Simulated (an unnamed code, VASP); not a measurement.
**One calculation of Si3C2, two programs**

INCAR

```
SYSTEM = Si3C2
ALGO     = Normal         ! electronic algorithm
EDIFF    = 1E-6           ! SCF threshold, eV
ENCUT    = 520            ! plane-wave cutoff, eV
GGA      = PE             ! functional
ISIF     = 2              ! what is computed and relaxed
ISMEAR   = 0              ! smearing method
LASPH    = .TRUE.         ! aspherical terms in the spheres
LCHARG   = .FALSE.        ! write CHGCAR
LREAL    = .FALSE.        ! projectors in reciprocal space
LWAVE    = .FALSE.        ! write WAVECAR
NBANDS   = 31             ! bands
NELM     = 80             ! most SCF steps
PREC     = Accurate       ! precision mode
SIGMA    = 0.1            ! smearing width, eV
```

KPOINTS

```
k-points
0
G
  6 6 1
  0 0 0
```

Contents of POSCAR:

```
Si3C2
1.0
    2.7040217200      0.0000000000      0.0000000000
   -1.3520108600      2.3417515000      0.0000000000
    0.0000000000      0.0000000000     22.4935825300
Si C
6 4
Direct
    0.3333333300      0.6666666700      0.2500000000
    0.3333333300      0.6666666700      0.6500000000
    0.3333333300      0.6666666700      0.8500000000
    0.6666666700      0.3333333300      0.1500000000
    0.6666666700      0.3333333300      0.3500000000
    0.6666666700      0.3333333300      0.7500000000
    0.3333333300      0.6666666700      0.0500000000
    0.3333333300      0.6666666700      0.4500000000
    0.6666666700      0.3333333300      0.5500000000
    0.6666666700      0.3333333300      0.9500000000
```

Input for the unnamed code:

```yaml
crystal:
  lattice:
    - [2.70402172, 0.0, 0.0]
    - [-1.35201086, 2.3417515, 0.0]
    - [0.0, 0.0, 22.49358253]
  atoms:
    - { symbol: Si, position: [0.33333333, 0.66666667, 0.25] }
    - { symbol: Si, position: [0.33333333, 0.66666667, 0.65] }
    - { symbol: Si, position: [0.33333333, 0.66666667, 0.85] }
    - { symbol: Si, position: [0.66666667, 0.33333333, 0.15] }
    - { symbol: Si, position: [0.66666667, 0.33333333, 0.35] }
    - { symbol: Si, position: [0.66666667, 0.33333333, 0.75] }
    - { symbol: C, position: [0.33333333, 0.66666667, 0.05] }
    - { symbol: C, position: [0.33333333, 0.66666667, 0.45] }
    - { symbol: C, position: [0.66666667, 0.33333333, 0.55] }
    - { symbol: C, position: [0.66666667, 0.33333333, 0.95] }
basis:
  ecutwfc: 420
kpoints:
  mp_grid: { grid: [6, 6, 1] }
hamiltonian:
  xc: pbe
scf:
  occupations: { method: gaussian, width: 0.1 }
  lower_state_search: "off"
output:
  forces: true
  stress: true
  eigenvalues: true
```

Alike in both runs: task single point; functional PBE; k mesh 6 × 6 × 1; occupations gaussian, width 0.1 eV; no spin polarisation.

|  | VASP | unnamed code |
| --- | --- | --- |
| version | VASP 6.6.1 | unnamed code |
| potentials or method | VASP PAW PBE potentials, release 64 (Si, C) | scalar-relativistic, plane waves, PAW |
| plane-wave cutoff (eV) | 520 | 420 |
| valence electrons in the cell | 40 | 40 |

The unnamed code gave:

| Quantity | Value |
| --- | --- |
| gap on the k mesh at the Fermi level (eV) | none |
| pressure (GPa) | -12.9 |
| traceless stress, the component that is largest in VASP (GPa) | -1.98 |
| rms of the force components (eV/Å) | 0.476 |

**Question.** What did VASP give for the same quantities?

**Answer.** gap on the k mesh at the Fermi level (eV): none; pressure (GPa): -12.3; traceless stress, the component that is largest in VASP (GPa): -3.12; rms of the force components (eV/Å): 0.491.

Atom by atom the forces differ by 0.016 eV/Å (rms over components). A gap of «none» marks a metal or a gap that the smearing closes.

The k mesh is coarse, so the values compare programs but aren't converged.

Cost of the runs:

|  | unnamed code | VASP |
| --- | --- | --- |
| wall time | 3.1 s | not given |
| run on | 1 thread | 1 core |
| processor | Intel Xeon at 2.7 GHz | Intel Xeon 6975P-C (Granite Rapids) |
| launch command | `dft run input.yaml --threads 1 --pin off --max-ram 2560MiB --backend cpu --events-out ev --progress --plain --runs-dir out` | `mpirun -np 1 vasp_std > vasp.out` |

Each time is that of a single run on a shared host, so it is rough. A run may also have computed things that aren't shown. The unnamed code was a development build. These times show the scale of the cost.
